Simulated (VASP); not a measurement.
# WS2 in VASP: single point with PBEsol

Aim: the single point of WS2 with PBEsol.

Program: VASP 6.6.1. These are calculated values, not measurements. Logs are shortened: lines on timing, memory, paths and dates and some standing lists are left out, and cuts for length are marked.

### 1 The cell of the first run

The cell holds a sheet with vacuum, 3 atoms: a = 3.170 Å, b = 3.170 Å, c = 19.125 Å, α = 90.00°, β = 90.00°, γ = 120.00°.

### 2 Single point, PBEsol

File INCAR:

```
ALGO     = Normal         # electronic algorithm
DIPOL    = 0.5 0.5 0.500
EDIFF    = 1E-6           # SCF threshold, eV
ENCUT    = 400            # plane-wave cutoff, eV
GGA      = PS             # functional
GGA_COMPAT= False        
IDIPOL   = 3            
ISIF     = 2              # what is computed and relaxed
ISMEAR   = 0              # smearing method
LASPH    = True           # aspherical terms in the spheres
LCHARG   = True           # write CHGCAR
LDIPOL   = True         
LELF     = True           # ELF
LREAL    = False          # projectors in reciprocal space
LVACPOTAV= True         
LVHAR    = True         
LWAVE    = False          # write WAVECAR
NBANDS   = 20             # bands
NELM     = 120            # most SCF steps
NELMDL   = -8           
PREC     = Accurate       # precision mode
SIGMA    = 0.03           # smearing width, eV
```

File KPOINTS:

```
k-points
0
Gamma
  12 12 1
```

File POSCAR:

```
WS2
1.0
    3.1699807415      0.0000000000      0.0000000000
   -1.5849903707      2.7452838516      0.0000000000
    0.0000000000      0.0000000000     19.1252581793
S W
2 1
Direct
    0.6666666667      0.3333333333      0.4182950068
    0.6666666667      0.3333333333      0.5817049932
    0.3333333333      0.6666666667      0.5000000000
```

Potentials or basis: VASP PAW PBE potentials, release 64 (S, W_sv).

The run is started by

```bash
> cat potpaw_PBE.64/S/POTCAR potpaw_PBE.64/W_sv/POTCAR > POTCAR
> mpirun -np 1 vasp_std > vasp.out
```

OUTCAR:

```text
EDIFF = 1E-6
   ENCUT = 400
   GGA = PS
   ISIF = 2
   ISMEAR = 0
   LASPH = True
   LREAL = False
   NELM = 120
   NELMDL = -8
   PREC = Accurate

 ion  position               nearest neighbor table
   1  0.667  0.333  0.418-   3 2.41   3 2.41   3 2.41
   2  0.667  0.333  0.582-   3 2.41   3 2.41   3 2.41
   3  0.333  0.667  0.500-   1 2.41   2 2.41   1 2.41   2 2.41   1 2.41   2 2.41

  LATTYP: Found a hexagonal cell.
 ALAT       =     3.1699807415
 C/A-ratio  =     6.0332411263

  Lattice vectors:

 A1 = (   3.1699807415,   0.0000000000,   0.0000000000)
 A2 = (  -1.5849903707,   2.7452838516,   0.0000000000)
 A3 = (   0.0000000000,   0.0000000000,  19.1252581793)

Analysis of symmetry for initial positions (statically):
=====================================================================
 Subroutine PRICEL returns:
 Original cell was already a primitive cell.

 Routine SETGRP: Setting up the symmetry group for a
 hexagonal supercell.

 Subroutine GETGRP returns: Found 12 space group operations
 (whereof 12 operations were pure point group operations)
 out of a pool of 24 trial point group operations.

The static configuration has the point symmetry D_3h.

Analysis of symmetry for dynamics (positions and initial velocities):
=====================================================================
 Subroutine PRICEL returns:
 Original cell was already a primitive cell.

 Routine SETGRP: Setting up the symmetry group for a
 hexagonal supercell.

 Subroutine GETGRP returns: Found 12 space group operations
 (whereof 12 operations were pure point group operations)
 out of a pool of 24 trial point group operations.

The dynamic configuration has the point symmetry D_3h.

 Subroutine INISYM returns: Found 12 space group operations
 (whereof 12 operations are pure point group operations),
 and found     1 'primitive' translations

----------------------------------------------------------------------------------------

                                     Primitive cell

  volume of cell :     166.4375

  direct lattice vectors                    reciprocal lattice vectors
     3.169980741  0.000000000  0.000000000     0.315459330  0.182130529  0.000000000
    -1.584990371  2.745283852  0.000000000     0.000000000  0.364261058  0.000000000
     0.000000000  0.000000000 19.125258179     0.000000000  0.000000000  0.052286876

  length of vectors
     3.169980741  3.169980741 19.125258179     0.364261058  0.364261058  0.052286876

  position of ions in fractional coordinates (direct lattice)
     0.666666667  0.333333333  0.418295007
     0.666666667  0.333333333  0.581704993
     0.333333333  0.666666667  0.500000000

  ion indices of the primitive-cell ions
   primitive index   ion index
                 1           1
                 2           2
                 3           3

----------------------------------------------------------------------------------------

 KPOINTS: k-points

Automatic generation of k-mesh.
 Grid dimensions read from file:
 generate k-points for:   12   12    1

 Generating k-lattice:

  Cartesian coordinates                     Fractional coordinates (reciprocal lattice)
     0.026288277  0.015177544  0.000000000     0.083333333 -0.000000000  0.000000000
     0.000000000  0.030355088  0.000000000     0.000000000  0.083333333  0.000000000
     0.000000000  0.000000000  0.052286876     0.000000000  0.000000000  1.000000000

  Length of vectors
     0.030355088  0.030355088  0.052286876

  Shift w.r.t. Gamma in fractional coordinates (k-lattice)
     0.000000000  0.000000000  0.000000000

 Subroutine IBZKPT returns following result:
 ===========================================

 Found     19 irreducible k-points:

 Following reciprocal coordinates:
            Coordinates               Weight
  0.000000  0.000000  0.000000      1.000000
  0.083333  0.000000  0.000000      6.000000
  0.166667  0.000000  0.000000      6.000000
  0.250000  0.000000  0.000000      6.000000
  0.333333  0.000000  0.000000      6.000000
  0.416667  0.000000  0.000000      6.000000
[... 11 lines left out ...]
  0.333333  0.250000  0.000000     12.000000
  0.333333  0.333333  0.000000      2.000000
   k-points           NKPTS =     19   k-points in BZ     NKDIM =     19   number of bands    NBANDS=     20
   number of dos      NEDOS =    301   number of ions     NIONS =      3
   total plane-waves  NPLWV =  72576
   dimension x,y,z NGX =    24 NGY =   24 NGZ =  126
   dimension x,y,z NGXF=    48 NGYF=   48 NGZF=  252
   ions per type =               2   1
   NGX,Y,Z   is equivalent  to a cutoff of  12.59, 12.59, 10.95 a.u.
   NGXF,Y,Z  is equivalent  to a cutoff of  25.17, 25.17, 21.91 a.u.
 SYSTEM =  unknown system
   PREC   = accura    normal or accurate (medium, high low for compatibility)
   ISTART =      0    job   : 0-new  1-cont  2-samecut
   ICHARG =      2    charge: 1-file 2-atom 10-const
   ISPIN  =      1    spin polarized calculation?
   LNONCOLLINEAR =      F non collinear calculations
   LSORBIT =      F    spin-orbit coupling
   LASPH  =      T    aspherical Exc in radial PAW
   ENCUT  =  400.0 eV  29.40 Ry    5.42 a.u.   5.17  5.17 31.19*2*pi/ulx,y,z
   NELM   =    120;   NELMIN=  2; NELMDL= -8     # of ELM steps
   EDIFF  = 0.1E-05   stopping-criterion for ELM
   LREAL  =      F    real-space projection
   EDIFFG = 0.1E-04   stopping-criterion for IOM
   NSW    =      0    number of steps for IOM
   IBRION =     -1    ionic relax: 0-MD 1-quasi-New 2-CG
   NFREE  =      0    steps in history (QN), initial steepest desc. (CG)
   ISIF   =      2    stress and relaxation
   ISYM   =      2    0-nonsym 1-usesym 2-fastsym
   POTIM  = 0.5000    time-step for ionic-motion
   TEBEG  =    0.0;   TEEND  =   0.0 temperature during run
   PSTRESS=    0.0 pullay stress
   NELECT =      26.0000    total number of electrons
   NUPDOWN=      -1.0000    fix difference up-down
   EMIN   =  10.00;   EMAX   =-10.00  energy-range for DOS
   EFERMI =   0.00;   METHOD = LEGACY
   ISMEAR =     0;   SIGMA  =   0.03  broadening in eV -4-tet -1-fermi 0-gaus
   EFERMI_NEDOS =   21; number of points for ismear=-14 and -15
   IALGO  =     38    algorithm
   IMIX   =      4    mixing-type and parameters
     AMIX     =   0.40;   BMIX     =  1.00
     AMIX_MAG =   1.60;   BMIX_MAG =  1.00
  volume/ion in A,a.u.               =      55.48       374.39
  Fermi-wavevector in a.u.,A,eV,Ry     =   0.881689  1.666151 10.576842  0.777376
  Thomas-Fermi vector in A             =   2.002219
   LORBIT       =      0    0 simple, 1 ext, 2 COOP (PROOUT), +10 PAW based schemes
   GGA     = PS    functional components
   LHFCALC =     F    Hartree Fock is set to
   AEXX    =    0.0000 exact exchange contribution
   IVDW    =     0    specifies the selected vdW correction
   LEPSILON=     F    determine dielectric tensor
   LRPA    =     F    only Hartree local field effects (RPA)
 non-spin polarized calculation
 Gauss-broadening in eV      SIGMA  =   0.03
  energy-cutoff  :      400.00
  volume of cell :      166.44
 maximum number of plane-waves:      3045
 NGX is ok and might be reduce to    24

 dipolmoment           0.000000      0.000000      0.000000 electrons x Angstroem

 number of electron      25.9999994 magnetization

 dipolmoment           0.000000      0.000000     -0.000000 electrons x Angstroem

 Free energy of the ion-electron system (eV)
  ---------------------------------------------------
  ext. energy  EPLUGINS =         0.00000000
  ---------------------------------------------------
  free energy    TOTEN  =       -25.24257843 eV

  energy without entropy =      -25.24257843  energy(sigma->0) =      -25.24257843

 E-fermi :  -1.5787     XC(G=0):  -4.0498

 val. band max:       -1.7432696411   @ k =   0.3333   0.3333   0.0000
 cond. band min:       0.0988531090   @ k =   0.3333   0.3333   0.0000
 fundamental gap:      1.8421227501
 Fermi energy:        -1.5787137686

 k-point     1 :       0.0000    0.0000    0.0000
  band No.  band energies     occupation
      1     -75.6806      2.00000
      2     -39.9367      2.00000
      3     -39.7693      2.00000
      4     -39.7693      2.00000
      5     -16.5430      2.00000
      6     -14.8579      2.00000
[... 12 lines left out ...]
     19       3.7698      0.00000
     20       3.8754      0.00000

 k-point     2 :       0.0833    0.0000    0.0000
  band No.  band energies     occupation
      1     -75.6794      2.00000
      2     -39.9323      2.00000
      3     -39.7934      2.00000
      4     -39.7749      2.00000
      5     -16.4254      2.00000
      6     -14.8152      2.00000
[... 12 lines left out ...]
     19       3.9082      0.00000
     20       4.2246      0.00000

 k-point     3 :       0.1667    0.0000    0.0000
  band No.  band energies     occupation
      1     -75.6761      2.00000
      2     -39.9205      2.00000
      3     -39.8587      2.00000
      4     -39.7901      2.00000
      5     -16.0906      2.00000
      6     -14.6939      2.00000
[... 12 lines left out ...]
     19       4.3082      0.00000
     20       4.9804      0.00000

 k-point     4 :       0.2500    0.0000    0.0000
  band No.  band energies     occupation
      1     -75.6716      2.00000
      2     -39.9467      2.00000
      3     -39.9042      2.00000
      4     -39.8108      2.00000
      5     -15.5926      2.00000
      6     -14.5156      2.00000
[... 314 lines left out ...]
 k-point    18 :       0.3333    0.2500    0.0000
  band No.  band energies     occupation
      1     -75.6611      2.00000
      2     -40.0588      2.00000
      3     -39.9536      2.00000
      4     -39.8657      2.00000
      5     -14.1220      2.00000
      6     -13.9704      2.00000
[... 12 lines left out ...]
     19       6.0384      0.00000
     20       7.4237      0.00000

 k-point    19 :       0.3333    0.3333    0.0000
  band No.  band energies     occupation
      1     -75.6605      2.00000
      2     -40.0311      2.00000
      3     -39.9959      2.00000
      4     -39.8635      2.00000
      5     -14.0257      2.00000
      6     -13.9270      2.00000
[... 12 lines left out ...]
     19       5.3777      0.00000
     20       7.6189      0.00000

------------------------ aborting loop because EDIFF is reached ----------------------------------------

  FORCE on cell =-STRESS in cart. coord.  units (eV):
  Direction    XX          YY          ZZ          XY          YZ          ZX
  --------------------------------------------------------------------------------------
  -------------------------------------------------------------------------------------
  Total       -0.8237043     -0.8237043     -0.2461991     -0.0000000      0.0000000      0.0000000
  in kB       -7.9292248     -7.9292248     -2.3699869     -0.0000000      0.0000000      0.0000000
  external PRESSURE =      -6.0761455 kB  Pullay stress =       0.0000000 kB

 VOLUME and BASIS-vectors are now :
 -----------------------------------------------------------------------------
  energy-cutoff  :      400.00
  volume of cell :      166.44
      direct lattice vectors                 reciprocal lattice vectors
     3.169980741  0.000000000  0.000000000     0.315459330  0.182130529  0.000000000
    -1.584990371  2.745283852  0.000000000     0.000000000  0.364261058  0.000000000
     0.000000000  0.000000000 19.125258179     0.000000000  0.000000000  0.052286876

 POSITION                                       TOTAL-FORCE (eV/Angst)
 -----------------------------------------------------------------------------------
      1.58499      0.91509      8.00000         0.000000      0.000000      0.070581
      1.58499      0.91509     11.12526         0.000000      0.000000     -0.070581
     -0.00000      1.83019      9.56263        -0.000000      0.000000      0.000000
 -----------------------------------------------------------------------------------
    total drift:                               -0.000000      0.000000     -0.000000

  FREE ENERGIE OF THE ION-ELECTRON SYSTEM (eV)
  ---------------------------------------------------
  free  energy   TOTEN  =       -25.2425784334 eV

  energy  without entropy=      -25.2425784334  energy(sigma->0) =      -25.24257843

 vacuum level on the upper side and lower side of the slab         3.990         3.990
```

Run time: 79 s. Hardware: 1 thread of Intel Xeon 8481C, shared host; peak memory 0.26 GiB.

Results:

```yaml
Free_energy: -25.2426 eV
Largest_force: 0.071 eV/Å
Band_gap_on_the_k_mesh: 1.84 eV
```

Forces in eV/Å, atoms in the order of the input:
```
S    0.000  0.000  0.071
S    0.000  0.000 -0.071
W    0.000  0.000  0.000
```

Caveat: the PAW data sets were made with another functional, which shifts forces and pressure a little; spin-orbit coupling is left out, which moves the levels of the heavy elements.
